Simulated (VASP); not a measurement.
# WO (F-43m) in VASP: single point with PBE+U

Aim: the single point of WO with PBE+U.

All numbers are computed with VASP 6.6.1; they aren't measurements. Logs are shortened: lines on timing, memory, paths and dates and some standing lists are left out, and cuts for length are marked.

## 1. The cell of the first run

It takes space group F-43m (No. 216, cubic). The conventional cell has a = 5.099 Å, b = 5.099 Å, c = 5.099 Å, α = 90.00°, β = 90.00°, γ = 90.00°. W (site symmetry -43m) has 4 O at 2.21 Å within 2.9 Å. Within 2.9 Å of O (site symmetry -43m) lie 4 W at 2.21 Å.

## 2. Single point, PBE+U, collinear spin

INCAR reads:

```
SYSTEM = WO
PREC     = Accurate       ! precision mode
ENCUT    = 520            ! plane-wave cutoff, eV
EDIFF    = 1E-6           ! SCF threshold, eV
ISMEAR   = 0              ! smearing method
SIGMA    = 0.02           ! smearing width, eV
LREAL    = .FALSE.        ! projectors in reciprocal space
LASPH    = .TRUE.         ! aspherical terms in the spheres
NELM     = 150            ! most SCF steps
ALGO     = Normal         ! electronic algorithm
ISIF     = 2              ! what is computed and relaxed
LWAVE    = .FALSE.        ! write WAVECAR
LCHARG   = .FALSE.        ! write CHGCAR
ISPIN    = 2              ! spin polarisation
MAGMOM   = 1 -1 0 0       ! initial moments
LORBIT   = 11             ! projections on sites
LMAXMIX  = 4              ! l up to which the mixer works
LDAU     = .TRUE.         ! DFT+U
LDAUTYPE = 2            
LDAUL    = 2 -1           ! shell
LDAUU    = 6.2 0          ! U, eV
LDAUJ    = 0 0          
LDAUPRINT= 1            
GGA      = PE             ! functional
NBANDS   = 32             ! bands
```

KPOINTS reads:

```
regular mesh
0
G
  10 10 5
  0 0 0
```

POSCAR reads:

```
WO
1.0
    0.0000000000      2.5497451025      2.5497451025
    2.5497451025      0.0000000000      2.5497451025
    5.0994902051      5.0994902051      0.0000000000
W O
2 2
Direct
    0.0000000000      1.0000000000      1.0000000000
    0.0000000000      1.0000000000      0.5000000000
    0.2500000000      0.2500000000      0.1250000000
    0.2500000000      0.2500000000      0.6250000000
```

Potentials or basis: VASP PAW PBE potentials, release 64 (W_sv, O).

Started as:

```console
cat potpaw_PBE.64/W_sv/POTCAR potpaw_PBE.64/O/POTCAR > POTCAR
mpirun -np 1 vasp_std > vasp.out
```

OUTCAR:

```text
SYSTEM = WO
   PREC = Accurate
   ENCUT = 520
   EDIFF = 1E-6
   ISMEAR = 0
   LREAL = .FALSE.
   LASPH = .TRUE.
   NELM = 150
   ISIF = 2
   ISPIN = 2
   LORBIT = 11
   GGA = PE

 ion  position               nearest neighbor table
   1  0.000  0.000  0.000-   3 2.21   3 2.21   3 2.21   4 2.21
   2  0.000  0.000  0.500-   4 2.21   4 2.21   4 2.21   3 2.21
   3  0.250  0.250  0.125-   1 2.21   1 2.21   1 2.21   2 2.21
   4  0.250  0.250  0.625-   2 2.21   2 2.21   2 2.21   1 2.21

  LATTYP: Found a trigonal (rhomboedric) cell.
 ALAT       =     6.2455744754
 COS(alpha) =     0.8333333333

  Lattice vectors:

 A1 = (   5.0994902051,   2.5497451026,  -2.5497451025)
 A2 = (   2.5497451026,   2.5497451026,  -5.0994902050)
 A3 = (   2.5497451026,   5.0994902051,  -2.5497451025)

Analysis of symmetry for initial positions (statically):
=====================================================================
 Subroutine PRICEL returns following result:

  LATTYP: Found a face centered cubic cell.
 ALAT       =     5.0994902050
[... 12 lines left out ...]
 Subroutine GETGRP returns: Found  6 space group operations
 (whereof  6 operations were pure point group operations)
 out of a pool of 12 trial point group operations.

The static configuration has the point symmetry C_3v.

Analysis of symmetry for dynamics (positions and initial velocities):
=====================================================================
 Subroutine PRICEL returns following result:

  LATTYP: Found a face centered cubic cell.
 ALAT       =     5.0994902050
[... 12 lines left out ...]
 Subroutine GETGRP returns: Found  6 space group operations
 (whereof  6 operations were pure point group operations)
 out of a pool of 12 trial point group operations.

The dynamic configuration has the point symmetry C_3v.

Analysis of structural, dynamic, and magnetic symmetry:
=====================================================================
 Subroutine PRICEL returns following result:

  LATTYP: Found a face centered cubic cell.
 ALAT       =     5.0994902050
[... 12 lines left out ...]
 Subroutine GETGRP returns: Found  6 space group operations
 (whereof  6 operations were pure point group operations)
 out of a pool of 12 trial point group operations.

The overall configuration has the point symmetry C_3v.

 Subroutine INISYM returns: Found  6 space group operations
 (whereof  6 operations are pure point group operations),
 and found     2 'primitive' translations

----------------------------------------------------------------------------------------

                                     Primitive cell

  volume of cell :      33.1528

  direct lattice vectors                    reciprocal lattice vectors
     0.000000000  2.549745103  2.549745103    -0.196098033  0.196098033  0.196098033
     2.549745103  0.000000000  2.549745103     0.196098033 -0.196098033  0.196098033
     2.549745103  2.549745103  0.000000000     0.196098033  0.196098033 -0.196098033

  length of vectors
     3.605884105  3.605884105  3.605884105     0.339651757  0.339651757  0.339651757

  position of ions in fractional coordinates (direct lattice)
     0.000000000  0.000000000  0.000000000
     0.250000000  0.250000000  0.250000000

  ion indices of the primitive-cell ions
   primitive index   ion index
                 1           1
                 2           3

[... 145 lines left out ...]

spin component  2

  0.1355 -0.0008 -0.0023 -0.0008 -0.0000
 -0.0008  0.1355 -0.0011  0.0008  0.0020
 -0.0023 -0.0011  0.0281 -0.0011 -0.0000
 -0.0008  0.0008 -0.0011  0.1355 -0.0020
 -0.0000  0.0020 -0.0000 -0.0020  0.0281

 occupancies and eigenvectors

  o =  0.0280  v =  0.0000  0.0000  0.0000  0.0000  0.0000 -0.0213 -0.0107 -0.9997 -0.0107 -0.0001      0.0000  0.0000  0.0000  0.0000  0.0000  0.0000  0.0000  0.0000  0.0000  0.0000
  o =  0.0280  v =  0.0000  0.0000  0.0000  0.0000  0.0000 -0.0000 -0.0185 -0.0001  0.0185  0.9997      0.0000  0.0000  0.0000  0.0000  0.0000  0.0000  0.0000  0.0000  0.0000  0.0000
  o =  0.1347  v =  0.0000  0.0000  0.0000  0.0000  0.0000  0.0000  0.7069 -0.0000 -0.7069  0.0261      0.0000  0.0000  0.0000  0.0000  0.0000  0.0000  0.0000  0.0000  0.0000  0.0000
  o =  0.1347  v =  0.0000  0.0000  0.0000  0.0000  0.0000 -0.8162 -0.4081  0.0261 -0.4081  0.0000      0.0000  0.0000  0.0000  0.0000  0.0000  0.0000  0.0000  0.0000  0.0000  0.0000
  o =  0.1371  v =  0.0000  0.0000  0.0000  0.0000  0.0000 -0.5774  0.5774  0.0000  0.5774 -0.0000      0.0000  0.0000  0.0000  0.0000  0.0000  0.0000  0.0000  0.0000  0.0000  0.0000
  o =  0.2664  v = -0.0000  0.7071 -0.0000 -0.7071 -0.0029  0.0000  0.0000  0.0000  0.0000  0.0000      0.0000  0.0000  0.0000  0.0000  0.0000  0.0000  0.0000  0.0000  0.0000  0.0000
  o =  0.2664  v =  0.8165  0.4083  0.0029  0.4082 -0.0000  0.0000  0.0000  0.0000  0.0000  0.0000      0.0000  0.0000  0.0000  0.0000  0.0000  0.0000  0.0000  0.0000  0.0000  0.0000
  o =  0.3873  v = -0.5774  0.5774  0.0000  0.5774 -0.0000  0.0000  0.0000  0.0000  0.0000  0.0000      0.0000  0.0000  0.0000  0.0000  0.0000  0.0000  0.0000  0.0000  0.0000  0.0000
  o =  0.8220  v =  0.0024  0.0012 -1.0000  0.0012 -0.0000  0.0000  0.0000  0.0000  0.0000  0.0000      0.0000  0.0000  0.0000  0.0000  0.0000  0.0000  0.0000  0.0000  0.0000  0.0000
  o =  0.8220  v =  0.0000  0.0021 -0.0000 -0.0021  1.0000  0.0000  0.0000  0.0000  0.0000  0.0000      0.0000  0.0000  0.0000  0.0000  0.0000  0.0000  0.0000  0.0000  0.0000  0.0000

atom =   2  type =  1  l = 2

 onsite density matrix

spin component  1

  0.1355 -0.0008 -0.0023 -0.0008  0.0000
 -0.0008  0.1355 -0.0011  0.0008  0.0020
 -0.0023 -0.0011  0.0281 -0.0011 -0.0000
 -0.0008  0.0008 -0.0011  0.1355 -0.0020
  0.0000  0.0020 -0.0000 -0.0020  0.0281

spin component  2

  0.3067 -0.0403 -0.0013 -0.0403  0.0000
 -0.0403  0.3067 -0.0007  0.0403  0.0012
 -0.0013 -0.0007  0.8220 -0.0007 -0.0000
 -0.0403  0.0403 -0.0007  0.3067 -0.0012
  0.0000  0.0012 -0.0000 -0.0012  0.8220

 occupancies and eigenvectors

  o =  0.0280  v = -0.0213 -0.0107 -0.9997 -0.0107 -0.0001  0.0000  0.0000  0.0000  0.0000  0.0000      0.0000  0.0000  0.0000  0.0000  0.0000  0.0000  0.0000  0.0000  0.0000  0.0000
  o =  0.0280  v = -0.0000 -0.0185 -0.0001  0.0185  0.9997  0.0000  0.0000  0.0000  0.0000  0.0000      0.0000  0.0000  0.0000  0.0000  0.0000  0.0000  0.0000  0.0000  0.0000  0.0000
  o =  0.1347  v =  0.0000  0.7069 -0.0000 -0.7069  0.0261  0.0000  0.0000  0.0000  0.0000  0.0000      0.0000  0.0000  0.0000  0.0000  0.0000  0.0000  0.0000  0.0000  0.0000  0.0000
  o =  0.1347  v = -0.8162 -0.4081  0.0261 -0.4081  0.0000  0.0000  0.0000  0.0000  0.0000  0.0000      0.0000  0.0000  0.0000  0.0000  0.0000  0.0000  0.0000  0.0000  0.0000  0.0000
  o =  0.1371  v = -0.5774  0.5774  0.0000  0.5774 -0.0000  0.0000  0.0000  0.0000  0.0000  0.0000      0.0000  0.0000  0.0000  0.0000  0.0000  0.0000  0.0000  0.0000  0.0000  0.0000
  o =  0.2664  v =  0.0000  0.0000  0.0000  0.0000  0.0000 -0.0000  0.7071 -0.0000 -0.7071 -0.0029      0.0000  0.0000  0.0000  0.0000  0.0000  0.0000  0.0000  0.0000  0.0000  0.0000
  o =  0.2664  v =  0.0000  0.0000  0.0000  0.0000  0.0000  0.8165  0.4082  0.0029  0.4082 -0.0000      0.0000  0.0000  0.0000  0.0000  0.0000  0.0000  0.0000  0.0000  0.0000  0.0000
  o =  0.3873  v =  0.0000  0.0000  0.0000  0.0000  0.0000  0.5774 -0.5774 -0.0000 -0.5774  0.0000      0.0000  0.0000  0.0000  0.0000  0.0000  0.0000  0.0000  0.0000  0.0000  0.0000
  o =  0.8220  v =  0.0000  0.0000  0.0000  0.0000  0.0000 -0.0024 -0.0012  1.0000 -0.0012  0.0000      0.0000  0.0000  0.0000  0.0000  0.0000  0.0000  0.0000  0.0000  0.0000  0.0000
  o =  0.8220  v =  0.0000  0.0000  0.0000  0.0000  0.0000  0.0000  0.0021 -0.0000 -0.0021  1.0000      0.0000  0.0000  0.0000  0.0000  0.0000  0.0000  0.0000  0.0000  0.0000  0.0000

 number of electron      39.9999994 magnetization      -0.0000000

 Free energy of the ion-electron system (eV)
  ---------------------------------------------------
  ext. energy  EPLUGINS =         0.00000000
  ---------------------------------------------------
  free energy    TOTEN  =       -25.56847435 eV

  energy without entropy =      -25.56847435  energy(sigma->0) =      -25.56847435

 E-fermi :   6.8454     XC(G=0): -10.9416

 val. band max:        6.5847414033   @ k =  -0.2000  -0.3000   0.2000
 cond. band min:       7.5196472022   @ k =   0.3000   0.2000   0.0000
 fundamental gap:      0.9349057990
 Fermi energy:         6.8454331189

 spin component 1

 k-point     1 :       0.0000    0.0000    0.0000
  band No.  band energies     occupation
      1     -69.8775      1.00000
      2     -68.8446      1.00000
      3     -34.1268      1.00000
      4     -34.1267      1.00000
      5     -34.0676      1.00000
      6     -32.7615      1.00000
[... 1673 lines left out ...]
     31      16.6085      0.00000
     32      16.8574      0.00000

 [... further k-points ...]
[... 5 lines left out ...]
  --------------------------------------------------------------------------------------
  -------------------------------------------------------------------------------------
  Total       -6.7195596     -6.7195596     -6.7195596      0.2051053     -0.2051053     -0.2051053
  in kB     -162.3682481   -162.3682481   -162.3682481      4.9560668     -4.9560668     -4.9560668
  external PRESSURE =    -162.3682481 kB  Pullay stress =       0.0000000 kB

 VOLUME and BASIS-vectors are now :
 -----------------------------------------------------------------------------
  energy-cutoff  :      520.00
  volume of cell :       66.31
      direct lattice vectors                 reciprocal lattice vectors
     0.000000000  2.549745103  2.549745103    -0.196098033  0.196098033  0.196098033
     2.549745103  0.000000000  2.549745103     0.196098033 -0.196098033  0.196098033
     5.099490205  5.099490205  0.000000000     0.098049017  0.098049017 -0.098049017

 POSITION                                       TOTAL-FORCE (eV/Angst)
 -----------------------------------------------------------------------------------
      0.00000      0.00000      0.00000         0.270136      0.270136     -0.270136
      2.54975      2.54975      0.00000         0.270136      0.270136     -0.270136
      1.27487      1.27487      1.27487        -0.270136     -0.270136      0.270136
      3.82462      3.82462      1.27487        -0.270136     -0.270136      0.270136
 -----------------------------------------------------------------------------------
    total drift:                               -0.000090     -0.000090      0.000097

  FREE ENERGIE OF THE ION-ELECTRON SYSTEM (eV)
  ---------------------------------------------------
  free  energy   TOTEN  =       -25.5684743473 eV

  energy  without entropy=      -25.5684743473  energy(sigma->0) =      -25.56847435

 total charge

# of ion       s       p       d       tot
------------------------------------------
    1        2.274   6.173   2.991  11.438
    2        2.274   6.173   2.991  11.438
    3        1.566   3.434   0.000   5.000
    4        1.566   3.434   0.000   5.000
--------------------------------------------------
tot          7.681  19.213   5.981  32.876

 magnetization (x)

# of ion       s       p       d       tot
------------------------------------------
    1        0.045   0.033   2.083   2.160
    2       -0.045  -0.033  -2.083  -2.160
    3        0.002   0.003   0.000   0.005
    4       -0.002  -0.003   0.000  -0.005
--------------------------------------------------
tot          0.000   0.000   0.000   0.000
```

Wall time 5.6 min (1 thread of Intel Xeon Platinum 8259CL at 2.50GHz (Skylake/Cascade Lake), shared host); peak memory 0.35 GiB.

What came out:

* Free energy: -25.5685 eV
* Pressure: -16.2 GPa
* Band gap on the k mesh: 0.93 eV
* Net moment: 0.00 μB per cell
* Site moments: W +2.16, -2.16; O +0.01, -0.01 μB
* Valence electrons inside the program's atomic spheres: W 11.44; O 5.00

Stress tensor (GPa, compression positive):
```
-16.24   0.50  -0.50
  0.50 -16.24  -0.50
 -0.50  -0.50 -16.24
```

Eigenvalues of the final occupation matrices:
```
    site  spin  trace               eigenvalues
site 1 d     1   2.56  0.27 0.27 0.39 0.82 0.82
site 1 d     2   0.46  0.03 0.03 0.13 0.13 0.14
site 2 d     1   0.46  0.03 0.03 0.13 0.13 0.14
site 2 d     2   2.56  0.27 0.27 0.39 0.82 0.82
```

Caveat: the cell stands under tension; spin-orbit coupling is left out, which moves the levels of the heavy elements; an odd mesh through Γ misses points on the zone boundary, where band edges can lie.
